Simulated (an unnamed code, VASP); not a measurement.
# ZrH2 in VASP and in the unnamed code

```
Zr H
1.0
    -0.00908    2.38234    2.42356
     2.33405    0.03158    2.38290
     2.37823    2.38586   -0.01261
Zr H
1 2
Direct
  0.01113 0.99682 0.98533
  0.75718 0.74516 0.75427
  0.25120 0.25915 0.23477
```

Alike in both runs: task single point; functional PBEsol; k mesh 7 × 7 × 7; no spin polarisation.

```csv
,VASP,unnamed code
version,VASP 6.6.1,unnamed code
potentials or method,"VASP PAW PBE potentials, release 64 (Zr_sv, H), cutoff 520 eV","plane waves, PAW"
occupations,"methfessel-paxton of order 1, width 0.1 eV","cold, width 0.1 eV"
valence electrons in the cell,14,14
```

|  | VASP | unnamed code | unnamed code less VASP |
| --- | --- | --- | --- |
| pressure (GPa) | 0.7 | 0.7 | -0.05 |
| traceless stress, the component that is largest in VASP (GPa) | 2.05 | 2.02 | -0.034 |
| rms of the force components (eV/Å) | 0.188 | 0.187 | -0.0009 |

VASP's potentials were made for PBE, not for PBEsol. Atom by atom the forces differ by 0.002 eV/Å (rms over components). The unnamed code's warnings: stress scf threshold loose.
